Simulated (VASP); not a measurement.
# WS2 in VASP: a series of runs, part 2 of 2

VASP 6.6.1. Earlier steps stand in the parts before.

## 3. Single point, PBE+D3(BJ)

This run uses another cell than the first one.

Input file INCAR:

```
ALGO = Normal
DIPOL = 0.5 0.5 0.500
EDIFF = 1E-6
ENCUT = 400
GGA = PE
GGA_COMPAT = False
IDIPOL = 3
ISIF = 2
ISMEAR = 0
IVDW = 12
LASPH = True
LCHARG = False
LDIPOL = True
LREAL = False
LWAVE = False
NBANDS = 20
NELM = 120
NELMDL = -8
PREC = Accurate
SIGMA = 0.02
```

Input file KPOINTS:

```
k-points
0
Gamma
  12 12 1
```

Input file POSCAR:

```
WS2
1.0
    3.0960000000      0.0000000000      0.0000000000
   -1.5480000000      2.6812146501      0.0000000000
    0.0000000000      0.0000000000     32.0000000000
W S
1 2
Direct
    0.0000000000      0.0000000000      0.5000000000
    0.3333333333      0.6666666667      0.5530937500
    0.3333333333      0.6666666667      0.4469062500
```

Potentials or basis: VASP PAW PBE potentials, release 64 (W_sv, S).

Started as:

```bash
> cat potpaw_PBE.64/W_sv/POTCAR potpaw_PBE.64/S/POTCAR > POTCAR
> mpirun -np 1 vasp_std > vasp.out
```

OUTCAR:

```text
EDIFF = 1E-6
   ENCUT = 400
   GGA = PE
   ISIF = 2
   ISMEAR = 0
   IVDW = 12
   LASPH = True
   LREAL = False
   NELM = 120
   NELMDL = -8
   PREC = Accurate
 IVDW          = 12

 ion  position               nearest neighbor table
   1  0.000  0.000  0.500-   2 2.47   3 2.47   2 2.47   3 2.47   2 2.47   3 2.47
   2  0.333  0.667  0.553-   1 2.47   1 2.47   1 2.47
   3  0.333  0.667  0.447-   1 2.47   1 2.47   1 2.47

  LATTYP: Found a hexagonal cell.
 ALAT       =     3.0960000000
 C/A-ratio  =    10.3359173127

  Lattice vectors:

 A1 = (   3.0960000000,   0.0000000000,   0.0000000000)
 A2 = (  -1.5480000000,   2.6812146501,   0.0000000000)
 A3 = (   0.0000000000,   0.0000000000,  32.0000000000)

Analysis of symmetry for initial positions (statically):
=====================================================================
 Subroutine PRICEL returns:
 Original cell was already a primitive cell.

 Routine SETGRP: Setting up the symmetry group for a
 hexagonal supercell.

 Subroutine GETGRP returns: Found 12 space group operations
 (whereof 12 operations were pure point group operations)
 out of a pool of 24 trial point group operations.

The static configuration has the point symmetry D_3h.

Analysis of symmetry for dynamics (positions and initial velocities):
=====================================================================
 Subroutine PRICEL returns:
 Original cell was already a primitive cell.

 Routine SETGRP: Setting up the symmetry group for a
 hexagonal supercell.

 Subroutine GETGRP returns: Found 12 space group operations
 (whereof 12 operations were pure point group operations)
 out of a pool of 24 trial point group operations.

The dynamic configuration has the point symmetry D_3h.

 Subroutine INISYM returns: Found 12 space group operations
 (whereof 12 operations are pure point group operations),
 and found     1 'primitive' translations

[... 112 lines left out ...]
  Fermi-wavevector in a.u.,A,eV,Ry     =   0.754464  1.425730  7.744650  0.569216
  Thomas-Fermi vector in A             =   1.852137
   LORBIT       =      0    0 simple, 1 ext, 2 COOP (PROOUT), +10 PAW based schemes
   GGA     = PE    functional components
   LHFCALC =     F    Hartree Fock is set to
   AEXX    =    0.0000 exact exchange contribution
   IVDW    =    12    specifies the selected vdW correction
   LEPSILON=     F    determine dielectric tensor
   LRPA    =     F    only Hartree local field effects (RPA)
 non-spin polarized calculation
 Gauss-broadening in eV      SIGMA  =   0.02
  energy-cutoff  :      400.00
  volume of cell :      265.63
 maximum number of plane-waves:      4865
   NGX = 11   NGY = 11   NGZ =105

 dipolmoment           0.000000      0.000000      0.000000 electrons x Angstroem

 number of electron      25.9999994 magnetization

 dipolmoment           0.000000      0.000000     -0.000000 electrons x Angstroem

 Free energy of the ion-electron system (eV)
  ---------------------------------------------------
  ext. energy  EPLUGINS =         0.00000000
  ---------------------------------------------------
  free energy    TOTEN  =       -23.42479780 eV

  energy without entropy =      -23.42479780  energy(sigma->0) =      -23.42479780

 E-fermi :  -2.7052     XC(G=0):  -2.5559

 val. band max:       -3.0062722323   @ k =   0.3333   0.3333   0.0000
 cond. band min:      -1.5095455860   @ k =   0.1667   0.1667   0.0000
 fundamental gap:      1.4967266463
 Fermi energy:        -2.7051865348

 k-point     1 :       0.0000    0.0000    0.0000
  band No.  band energies     occupation
      1     -77.0860      2.00000
      2     -41.3382      2.00000
      3     -41.0711      2.00000
      4     -41.0711      2.00000
      5     -17.6953      2.00000
      6     -16.4351      2.00000
[... 426 lines left out ...]
     19       4.3595      0.00000
     20       6.1839      0.00000

------------------------ aborting loop because EDIFF is reached ----------------------------------------

 vacuum level on the upper side and lower side of the slab       (xc-potential included)        -0.008        -0.008

 Edisp (eV)   -0.94440

 E8    (eV) :    -0.4249

  FORCE on cell =-STRESS in cart. coord.  units (eV):
  Direction    XX          YY          ZZ          XY          YZ          ZX
  --------------------------------------------------------------------------------------
  -------------------------------------------------------------------------------------
  Total       0.07803     0.07803    -6.00845     0.00000     0.00000    -0.00000
  in kB       0.47063     0.47063   -36.24017     0.00000     0.00000    -0.00000
  external pressure =      -11.77 kB  Pullay stress =        0.00 kB

 VOLUME and BASIS-vectors are now :
 -----------------------------------------------------------------------------
  energy-cutoff  :      400.00
  volume of cell :      265.63
      direct lattice vectors                 reciprocal lattice vectors
     3.096000000  0.000000000  0.000000000     0.322997416  0.186482645  0.000000000
    -1.548000000  2.681214650  0.000000000     0.000000000  0.372965290  0.000000000
     0.000000000  0.000000000 32.000000000     0.000000000  0.000000000  0.031250000

 POSITION                                       TOTAL-FORCE (eV/Angst)
 -----------------------------------------------------------------------------------
      0.00000      0.00000     16.00000        -0.000000      0.000000      0.000000
     -0.00000      1.78748     17.69900         0.000000     -0.000000     -1.760740
     -0.00000      1.78748     14.30100        -0.000000     -0.000000      1.760740
 -----------------------------------------------------------------------------------
    total drift:                               -0.000000      0.000000     -0.000000

  FREE ENERGIE OF THE ION-ELECTRON SYSTEM (eV)
  ---------------------------------------------------
  free  energy   TOTEN  =       -24.3692021999 eV

  energy  without entropy=      -24.3692021999  energy(sigma->0) =      -24.36920220

 vacuum level on the upper side and lower side of the slab         2.472         2.472
```

OSZICAR:

```text
N       E                     dE             d eps       ncg     rms          rms(c)
[... 18 lines left out ...]
DAV:  19    -0.234246751819E+02   -0.94531E-04   -0.13325E-05   928   0.175E-02    0.138E-02
DAV:  20    -0.234247387922E+02   -0.63610E-04   -0.24547E-06   852   0.738E-03    0.783E-03
DAV:  21    -0.234247773475E+02   -0.38555E-04   -0.13206E-06   844   0.400E-03    0.746E-03
DAV:  22    -0.234247842195E+02   -0.68720E-05   -0.16115E-07   724   0.208E-03    0.556E-03
DAV:  23    -0.234247913629E+02   -0.71434E-05   -0.17787E-07   676   0.159E-03    0.236E-03
DAV:  24    -0.234247956336E+02   -0.42708E-05   -0.90209E-08   660   0.101E-03    0.791E-04
DAV:  25    -0.234247970929E+02   -0.14593E-05   -0.29607E-08   600   0.569E-04    0.122E-03
DAV:  26    -0.234247977978E+02   -0.70493E-06   -0.13061E-08   544   0.513E-04
   1 F= -.24369202E+02 E0= -.24369202E+02  d E =-.589272-102
```

stdout:

```text
POSCAR found type information on POSCAR W S
 POSCAR found :  2 types and       3 ions
 scaLAPACK will be used
 LDA part: xc-table for (Slater+PW92), standard interpolation
 POSCAR, INCAR and KPOINTS ok, starting setup
 FFT: planning ... GRIDC
 FFT: planning ... GRID_SOFT
 FFT: planning ... GRID
 WAVECAR not read
 entering main loop
```

Wall time 2.2 min (1 thread of Intel Xeon 8481C, shared host); peak memory 0.29 GiB.

Results:

```yaml
Free_energy: -24.3692 eV
Largest_force: 1.761 eV/Å
Band_gap_on_the_k_mesh: 1.50 eV (least direct gap 2.32 eV)
Dispersion_energy_per_atom: -0.315 eV
```

Forces in eV/Å, atoms in the order of the input:
```
W    0.000  0.000  0.000
S    0.000  0.000 -1.761
S    0.000  0.000  1.761
```

Levels at points of the mesh, in eV from the valence-band top:
| k point | band 10 | band 11 | band 12 | band 13 | band 14 | band 15 | band 16 | band 17 |
| --- | --- | --- | --- | --- | --- | --- | --- | --- |
| (0.00, 0.00, 0.00) | -2.14 | -0.94 | -0.94 | -0.80 | 2.85 | 2.85 | 3.03 | 3.03 |
| (0.50, 0.00, 0.00) | -2.88 | -2.63 | -1.09 | -0.79 | 3.17 | 3.32 | 3.77 | 4.33 |

Caveat: spin-orbit coupling is left out, which moves the levels of the heavy elements.

## 4. Single point, PBE+D3(BJ)

Input file INCAR:

```
SYSTEM = WS2
PREC = Accurate
ENCUT = 400
EDIFF = 1E-6
ISMEAR = 0
SIGMA = 0.02
LREAL = .False.
LASPH = .True.
NELM = 120
ALGO = Normal
ISIF = 2
LWAVE = .False.
LCHARG = .False.
LDIPOL = .True.
IDIPOL = 3
DIPOL = 0.5 0.5 0.500
GGA = PE
IVDW = 12
NBANDS = 20
GGA_COMPAT = .False.
NELMDL = -8
```

Input file KPOINTS:

```
Automatic mesh
0
Gamma
  12 12 1
  0 0 0
```

Input file POSCAR:

```
WS2
1.0
    3.0330000000      0.0000000000      0.0000000000
   -1.5165000000      2.6266550497      0.0000000000
    0.0000000000      0.0000000000     32.0000000000
W S
1 2
Direct
    0.0000000000      0.0000000000      0.5000000000
    0.3333333333      0.6666666667      0.5530937500
    0.3333333333      0.6666666667      0.4469062500
```

Started as:

```bash
> cat potpaw_PBE.64/W_sv/POTCAR potpaw_PBE.64/S/POTCAR > POTCAR
> mpirun -np 1 vasp_std > vasp.out
```

Wall time 2.2 min (1 thread of Intel Xeon (Emerald Rapids), shared host); peak memory 0.29 GiB.

The run converged. Its results:

| Item | Value |
| --- | --- |
| Free energy | -24.3125 eV |
| Largest force | 1.398 eV/Å |
| Band gap on the k mesh | 1.46 eV (least direct gap 2.26 eV) |
| Dispersion energy per atom | -0.329 eV |

Forces on the atoms (eV/Å):
```
W    0.000  0.000  0.000
S    0.000  0.000 -1.398
S    0.000  0.000  1.398
```

Levels at points of the mesh, in eV from the valence-band top:
```csv
k point,band 9,band 10,band 11,band 12,band 13,band 14,band 15,band 16,band 17,band 18
"(0.00, 0.00, 0.00)",-2.09,-2.09,-1.00,-0.77,-0.77,3.06,3.06,3.27,3.27,4.93
"(0.50, 0.00, 0.00)",-4.53,-2.86,-2.75,-1.13,-0.64,3.25,3.68,3.85,4.54,5.89
```

Caveat: spin-orbit coupling is left out, which moves the levels of the heavy elements.

## 5. Overview

| cell | gap on the mesh (eV) | largest force (eV/Å) |
| --- | --- | --- |
| a = 3.033, b = 3.033, c = 32.000 Å, angles 90.0, 90.0, 120.0°, 3 atoms, atomic positions A | 1.88 | 4.38 |
| a = 3.096, b = 3.096, c = 32.000 Å, angles 90.0, 90.0, 120.0°, 3 atoms, atomic positions B | 1.50 | 1.76 |
| a = 3.033, b = 3.033, c = 32.000 Å, angles 90.0, 90.0, 120.0°, 3 atoms, atomic positions B | 1.46 | 1.40 |

Alike in all rows: task single point; level PBE+D3(BJ); potentials or basis VASP PAW PBE potentials, release 64 (W_sv, S); no spin polarisation; k mesh 12 × 12 × 1; cutoff (eV) 400; smearing gaussian 0.02 eV.

Caveats: spin-orbit coupling is left out, which moves the levels of the heavy elements.

Absolute energies hang on the potentials; compare differences alone.
